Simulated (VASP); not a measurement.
# C28N (a cell with a defect) in VASP: notebook

C28N (a cell with a defect) is run at these levels: PBE; tasks: single point.

Everything below comes from runs of VASP 6.6.1. Logs are shortened: lines on timing, memory, paths and dates and some standing lists are left out, and cuts for length are marked.

### 1 The cell of the first run

The cell holds a defect, 29 atoms: a = 6.526 Å, b = 6.526 Å, c = 8.465 Å, α = 90.00°, β = 90.00°, γ = 120.00°.

### 2 Single point, PBE

Input file INCAR:

```
SYSTEM = C28N
  PREC = Accurate
  ENCUT = 520
  EDIFF = 1E-6
  ISMEAR = 0
  SIGMA = 0.1
  LREAL = Auto
  LASPH = .TRUE.
  NELM = 60
  ALGO = Normal
  ISIF = 2
  LWAVE = .FALSE.
  LCHARG = .FALSE.
  GGA = PE
  NBANDS = 78
```

Input file KPOINTS:

```
regular mesh
0
G
  4 4 3
  0 0 0
```

Input file POSCAR:

```
C28N
1.0
    4.9330655670     -4.2721600996      0.0000000000
   -6.1663319588     -2.1360800497      0.0000000000
    0.0000000000      0.0000000000     -8.4654494173
C N
28 1
Direct
    0.5621277002      0.8610564331      0.7553662759
    0.1334920179      0.7180918748      0.7550756829
    0.7049443976      0.5752971066      0.7550830068
    0.2762657535      0.4323431002      0.7554027772
    0.8478236867      0.2895048219      0.7564189075
    0.4193196416      0.1466828727      0.7553104017
   -0.0093076078      0.0039593977      0.7555803224
    0.5806745526      0.8472404139      0.2105425137
    0.1596537309      0.7089250711      0.2027585206
    0.7268866684      0.5654613826      0.2052274976
    0.2986773904      0.4226023132      0.2073800118
    0.8729489587      0.2884748115      0.2449242678
    0.4427900965      0.1386843238      0.2098350498
    0.0174622510     -0.0092639468      0.2126786082
    0.3240498431      0.6705372255      0.7551265958
    0.8954232724      0.5275164774      0.7555721716
    0.4668029372      0.3847693429      0.7550896219
    0.0382235216      0.2419754804      0.7561227626
    0.6098016231      0.0991455526      0.7558400842
    0.1811125166      0.9562639441      0.7551067504
    0.7525987859      0.8134463389      0.7552110567
    0.5352235732      0.6127599041      0.2026862267
    0.1141877248      0.4744020518      0.2108424387
    0.6775054686      0.3309834619      0.2129388425
    0.2521820312      0.1830755305      0.2098123694
    0.8219176451      0.0330541131      0.2445891409
    0.3962082745      0.8991099463      0.2072994490
    0.9680088007      0.7562265402      0.2052284426
    0.8470397300      1.1602396001      0.3915340860
```

Potentials or basis: VASP PAW PBE potentials, release 64 (C, N).

On the command line:

```bash
$ cat potpaw_PBE.64/C/POTCAR potpaw_PBE.64/N/POTCAR > POTCAR
$ mpirun -np 1 vasp_std > vasp.out
```

OUTCAR:

```text
SYSTEM = C28N
   PREC = Accurate
   ENCUT = 520
   EDIFF = 1E-6
   ISMEAR = 0
   LREAL = Auto
   LASPH = .TRUE.
   NELM = 60
   ISIF = 2
   GGA = PE

 ion  position               nearest neighbor table
   1  0.562  0.861  0.755-  19 1.42  21 1.42  15 1.42
   2  0.133  0.718  0.755-  16 1.42  15 1.42  20 1.42
   3  0.705  0.575  0.755-  21 1.42  17 1.42  16 1.42
   4  0.276  0.432  0.755-  18 1.42  17 1.42  15 1.42
   5  0.848  0.290  0.756-  18 1.42  19 1.42  16 1.42
   6  0.419  0.147  0.755-  19 1.42  17 1.42  20 1.42
   7  0.991  0.004  0.756-  18 1.42  20 1.42  21 1.42
   8  0.581  0.847  0.211-  27 1.40  22 1.41  26 1.46
   9  0.160  0.709  0.203-  23 1.41  27 1.42  28 1.43
  10  0.727  0.565  0.205-  24 1.40  22 1.43  28 1.44
  11  0.299  0.423  0.207-  23 1.40  22 1.42  25 1.44
  12  0.873  0.288  0.245-  23 1.46  29 1.46  24 1.46  26 1.53
  13  0.443  0.139  0.210-  25 1.41  24 1.41  27 1.44
  14  0.017  0.991  0.213-  28 1.40  25 1.41  26 1.46
  15  0.324  0.671  0.755-   1 1.42   2 1.42   4 1.42
  16  0.895  0.528  0.756-   5 1.42   2 1.42   3 1.42
  17  0.467  0.385  0.755-   4 1.42   6 1.42   3 1.42
  18  0.038  0.242  0.756-   5 1.42   4 1.42   7 1.42
  19  0.610  0.099  0.756-   5 1.42   6 1.42   1 1.42
  20  0.181  0.956  0.755-   7 1.42   6 1.42   2 1.42
  21  0.753  0.813  0.755-   1 1.42   7 1.42   3 1.42
  22  0.535  0.613  0.203-   8 1.41  11 1.42  10 1.43
  23  0.114  0.474  0.211-  11 1.40   9 1.41  12 1.46
  24  0.678  0.331  0.213-  10 1.40  13 1.41  12 1.46
  25  0.252  0.183  0.210-  13 1.41  14 1.41  11 1.44
  26  0.822  0.033  0.245-   8 1.46  29 1.46  14 1.46  12 1.53
  27  0.396  0.899  0.207-   8 1.40   9 1.42  13 1.44
  28  0.968  0.756  0.205-  14 1.40   9 1.43  10 1.44
  29  0.847  0.160  0.392-  26 1.46  12 1.46

  LATTYP: Found a hexagonal cell.
 ALAT       =     6.5258323458
 C/A-ratio  =     1.2972214070

  Lattice vectors:

 A1 = (   4.9330655670,  -4.2721600996,   0.0000000000)
 A2 = (  -6.1663319588,  -2.1360800497,   0.0000000000)
 A3 = (   0.0000000000,   0.0000000000,  -8.4654494173)

Analysis of symmetry for initial positions (statically):
=====================================================================
 Subroutine PRICEL returns:
 Original cell was already a primitive cell.

 Routine SETGRP: Setting up the symmetry group for a
 hexagonal supercell.

 Subroutine GETGRP returns: Found  1 space group operations
 (whereof  1 operations were pure point group operations)
 out of a pool of 24 trial point group operations.

The static configuration has the point symmetry C_1 .

Analysis of symmetry for dynamics (positions and initial velocities):
=====================================================================
 Subroutine PRICEL returns:
 Original cell was already a primitive cell.

 Routine SETGRP: Setting up the symmetry group for a
 hexagonal supercell.

 Subroutine GETGRP returns: Found  1 space group operations
 (whereof  1 operations were pure point group operations)
 out of a pool of 24 trial point group operations.

The dynamic configuration has the point symmetry C_1 .

 Subroutine INISYM returns: Found  1 space group operations
 (whereof  1 operations are pure point group operations),
 and found     1 'primitive' translations

----------------------------------------------------------------------------------------

                                     Primitive cell

  volume of cell :     312.2141

  direct lattice vectors                    reciprocal lattice vectors
     4.933065567 -4.272160100  0.000000000     0.057918202 -0.167195446  0.000000000
    -6.166331959 -2.136080050  0.000000000    -0.115836403 -0.133756357  0.000000000
     0.000000000  0.000000000 -8.465449417     0.000000000  0.000000000 -0.118127219

  length of vectors
     6.525832346  6.525832346  8.465449417     0.176943028  0.176943028  0.118127219

  position of ions in fractional coordinates (direct lattice)
     0.562127700  0.861056433  0.755366276
     0.133492018  0.718091875  0.755075683
     0.704944398  0.575297107  0.755083007
[... 51 lines left out ...]
   EMIN   =  10.00;   EMAX   =-10.00  energy-range for DOS
   EFERMI =   0.00;   METHOD = LEGACY
   ISMEAR =     0;   SIGMA  =   0.10  broadening in eV -4-tet -1-fermi 0-gaus
   EFERMI_NEDOS =   21; number of points for ismear=-14 and -15
   IALGO  =     38    algorithm
   IMIX   =      4    mixing-type and parameters
     AMIX     =   0.40;   BMIX     =  1.00
     AMIX_MAG =   1.60;   BMIX_MAG =  1.00
  volume/ion in A,a.u.               =      10.77        72.65
  Fermi-wavevector in a.u.,A,eV,Ry     =   1.180282  2.230410 18.953824  1.393067
  Thomas-Fermi vector in A             =   2.316578
   LORBIT       =      0    0 simple, 1 ext, 2 COOP (PROOUT), +10 PAW based schemes
   GGA     = PE    functional components
   LHFCALC =     F    Hartree Fock is set to
   AEXX    =    0.0000 exact exchange contribution
   IVDW    =     0    specifies the selected vdW correction
   LEPSILON=     F    determine dielectric tensor
   LRPA    =     F    only Hartree local field effects (RPA)
 non-spin polarized calculation
 Gauss-broadening in eV      SIGMA  =   0.10
  energy-cutoff  :      520.00
  volume of cell :      312.21
 maximum number of plane-waves:      8422
 NGX is ok and might be reduce to    50

 number of electron     117.0000001 magnetization

 Free energy of the ion-electron system (eV)
  ---------------------------------------------------
  ext. energy  EPLUGINS =         0.00000000
  ---------------------------------------------------
  free energy    TOTEN  =      -262.21806176 eV

  energy without entropy =     -262.18211515  energy(sigma->0) =     -262.20008846

 E-fermi :   2.3285     XC(G=0):  -8.9743

 val. band max:        2.3259575906   @ k =   0.0000   0.0000   0.0000
 cond. band min:       2.3364775332   @ k =   0.2500   0.5000   0.3333
 fundamental gap:      0.0105199426
 Fermi energy:         2.3285232937

 k-point     1 :       0.0000    0.0000    0.0000
  band No.  band energies     occupation
      1     -17.8698      2.00000
      2     -16.4186      2.00000
      3     -15.7994      2.00000
      4     -13.5829      2.00000
      5     -13.5540      2.00000
      6     -13.4738      2.00000
[... 62 lines left out ...]
     69       7.1343      0.00000
     70       7.1386      0.00000
[... 1677 lines left out ...]
     69       8.6518      0.00000
     70       8.8569      0.00000

 [... further k-points ...]

 [bands above 70 left out]

------------------------ aborting loop because EDIFF is reached ----------------------------------------

  FORCE on cell =-STRESS in cart. coord.  units (eV):
  Direction    XX          YY          ZZ          XY          YZ          ZX
  --------------------------------------------------------------------------------------
  -------------------------------------------------------------------------------------
  Total        4.9643932      5.6239145      0.9388121     -0.5869150      0.0250879      0.0780801
  in kB       25.4755919     28.8600325      4.8176671     -3.0118497      0.1287429      0.4006808
  external PRESSURE =      19.7177638 kB  Pullay stress =       0.0000000 kB

 VOLUME and BASIS-vectors are now :
 -----------------------------------------------------------------------------
  energy-cutoff  :      520.00
  volume of cell :      312.21
      direct lattice vectors                 reciprocal lattice vectors
     4.933065567 -4.272160100  0.000000000     0.057918202 -0.167195446  0.000000000
    -6.166331959 -2.136080050  0.000000000    -0.115836403 -0.133756357  0.000000000
     0.000000000  0.000000000 -8.465449417     0.000000000  0.000000000 -0.118127219

 POSITION                                       TOTAL-FORCE (eV/Angst)
 -----------------------------------------------------------------------------------
     -2.53655     -4.24079     -6.39452        -0.001141      0.004986     -0.005753
     -3.76947     -2.10420     -6.39205         0.001344     -0.007231      0.000390
     -0.06994     -4.24052     -6.39212        -0.004883      0.002672      0.001949
     -1.30313     -2.10377     -6.39482        -0.003003     -0.005563      0.004092
      2.39719     -4.24044     -6.40343         0.001961      0.000433      0.001165
      1.16404     -2.10473     -6.39404         0.002449      0.001327      0.003273
[... 21 lines left out ...]
      0.11211     -5.75085     -1.73735        -0.000912      0.001297     -0.001324
      3.19041     -3.96097     -3.31451         0.002533      0.000216     -0.160327
 -----------------------------------------------------------------------------------
    total drift:                               -0.018248     -0.012276     -0.042338

  FREE ENERGIE OF THE ION-ELECTRON SYSTEM (eV)
  ---------------------------------------------------
  free  energy   TOTEN  =      -262.2180617595 eV

  energy  without entropy=     -262.1821151532  energy(sigma->0) =     -262.20008846
```

Run time: 21 min. Hardware: 1 thread of Intel Xeon Platinum 8259CL at 2.50GHz (Skylake/Cascade Lake), shared host; peak memory 0.62 GiB.

Results:

* Free energy: -262.2181 eV
* Pressure: 2.0 GPa
* Largest force: 0.160 eV/Å
* Band gap on the k mesh: zero (an odd number of electrons rules out a gap without spin polarisation)

Forces in eV/Å, atoms in the order of the input:
```
C   -0.001  0.005 -0.006
C    0.001 -0.007  0.000
C   -0.005  0.003  0.002
C   -0.003 -0.006  0.004
C    0.002  0.000  0.001
C    0.002  0.001  0.003
C    0.000  0.001  0.001
C    0.012 -0.007  0.007
C    0.007  0.000  0.002
C   -0.006 -0.001 -0.001
C    0.015 -0.002  0.001
C   -0.050 -0.036  0.064
C   -0.002  0.012  0.005
C   -0.001 -0.003  0.006
C    0.003  0.003  0.000
C    0.002 -0.001  0.000
C   -0.004  0.005  0.000
C    0.007 -0.005 -0.002
C    0.002  0.002 -0.003
C    0.000 -0.002  0.000
C    0.002 -0.001  0.002
C    0.003 -0.001  0.006
C   -0.014  0.002  0.004
C    0.004 -0.008  0.006
C   -0.001  0.007 -0.002
C    0.032  0.039  0.059
C   -0.012 -0.002  0.001
C   -0.001  0.001 -0.001
N    0.003  0.000 -0.160
```

Stress tensor (GPa, compression positive):
```
 2.55 -0.30  0.04
-0.30  2.89  0.01
 0.04  0.01  0.48
```

Levels at points of the mesh, in eV from the Fermi level:
| k point | band 55 | band 56 | band 57 | band 58 | band 59 | band 60 | band 61 | band 62 | band 63 | band 64 |
| --- | --- | --- | --- | --- | --- | --- | --- | --- | --- | --- |
| (0.00, 0.00, 0.00) | -2.28 | -2.28 | -2.12 | -1.06 | 0.00 | 2.70 | 4.25 | 4.39 | 4.42 | 4.47 |
| (0.50, 0.00, 0.00) | -1.21 | -0.87 | -0.82 | -0.56 | -0.31 | 1.56 | 2.23 | 2.25 | 2.47 | 2.72 |
| (0.00, 0.50, 0.00) | -1.15 | -0.83 | -0.78 | -0.25 | 0.61 | 0.86 | 2.08 | 2.24 | 2.29 | 2.47 |
| (0.50, 0.50, 0.00) | -1.27 | -0.88 | -0.83 | -0.67 | 0.10 | 1.64 | 1.99 | 2.23 | 2.28 | 2.48 |

Caveat: an odd number of electrons without spin polarisation forces a metal; a magnetic or distorted state may lie lower.

[end of part 1 of 2]
